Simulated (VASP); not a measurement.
# TiSi12N16 (a cell with a defect): single point with HSE06

System: TiSi12N16 (a cell with a defect).

```
CELL_PARAMETERS angstrom
7.66339 0.00000 0.00000
-3.83169 6.63669 0.00000
0.00000 0.00000 5.85228
ATOMIC_POSITIONS crystal
Si 0.22543 0.82498 0.37437
Si 0.40708 0.23205 0.13187
Si 0.82228 0.58876 0.12768
Si 0.17583 0.41814 0.37749
Si 0.59407 0.76644 0.37506
Si 0.77299 0.17502 0.12964
Si 0.23500 0.81393 0.87421
Si 0.40169 0.22963 0.62163
Si 0.82124 0.58385 0.62333
Si 0.15111 0.38079 0.88004
Si 0.58659 0.75819 0.87495
Si 0.76987 0.17325 0.62317
N 0.33724 0.67606 0.37565
N 0.66336 0.32728 0.12916
N 0.96476 0.66953 0.37573
N 0.29022 0.96690 0.11855
N 0.66204 0.69011 0.12469
N 0.33263 0.30862 0.37538
N 0.02678 0.35804 0.14018
N 0.70068 0.02699 0.37563
N 0.32799 0.65313 0.87338
N 0.65988 0.32458 0.62686
N 0.96423 0.66799 0.87569
N 0.28958 0.96578 0.63027
N 0.66790 0.69413 0.62546
N 0.32701 0.29217 0.87846
N 0.02653 0.34953 0.61683
N 0.71933 0.02721 0.87616
Ti 0.04264 0.01168 0.86683
```

```json
{"Program": "VASP 6.6.1", "Task": "single point", "Functional": "HSE06", "Potentials or basis": "VASP PAW PBE potentials, release 64 (Si, N, Ti_sv)", "Cutoff": "520 eV", "k mesh": "1 × 1 × 1, shifted", "Occupations": "fermi-dirac, width 0.01 eV", "Spin": "no spin polarisation"}
```

| Property | Result |
| --- | --- |
| Pressure | -3.9 GPa |
| Largest force | 0.231 eV/Å |

Forces on the atoms (eV/Å):
```
Si  -0.005 -0.066  0.001
Si   0.012 -0.014 -0.154
Si  -0.046 -0.079 -0.010
Si  -0.078  0.016  0.010
Si  -0.046  0.036  0.006
Si   0.010  0.099  0.065
Si  -0.064 -0.062  0.006
Si   0.044  0.011  0.145
Si  -0.075  0.013  0.023
Si   0.069 -0.041 -0.017
Si  -0.031 -0.057 -0.001
Si   0.038  0.105 -0.066
N    0.001 -0.017 -0.001
N   -0.022  0.004 -0.011
N    0.000 -0.036  0.016
N    0.092 -0.016  0.079
N    0.012  0.039 -0.008
N    0.079 -0.087  0.034
N    0.071 -0.107 -0.024
N    0.007  0.054  0.003
N   -0.013  0.178  0.017
N    0.008  0.004 -0.020
N   -0.018 -0.058 -0.022
N    0.085 -0.024 -0.052
N   -0.035  0.011  0.004
N    0.082 -0.006 -0.038
N    0.022 -0.071 -0.004
N   -0.089 -0.033 -0.005
Ti  -0.107  0.203  0.023
```

Stress tensor (GPa, compression positive):
```
-4.53  0.32 -0.18
 0.32 -3.99 -0.19
-0.18 -0.19 -3.29
```

Levels at points of the mesh, in eV from the Fermi level:
```tsv
k point	band 68	band 69	band 70	band 71	band 72	band 73
(0.25, 0.25, 0.25)	-4.87	-0.56	-0.34	1.61	1.78	1.99
```

Wall time 4.1 min on 1 thread of Intel(R) Xeon(R) 6975P-C (Granite Rapids), with other jobs on the host, peak memory 0.57 GiB.

Caveat: the PAW data sets were made with another functional, which shifts forces and pressure a little.
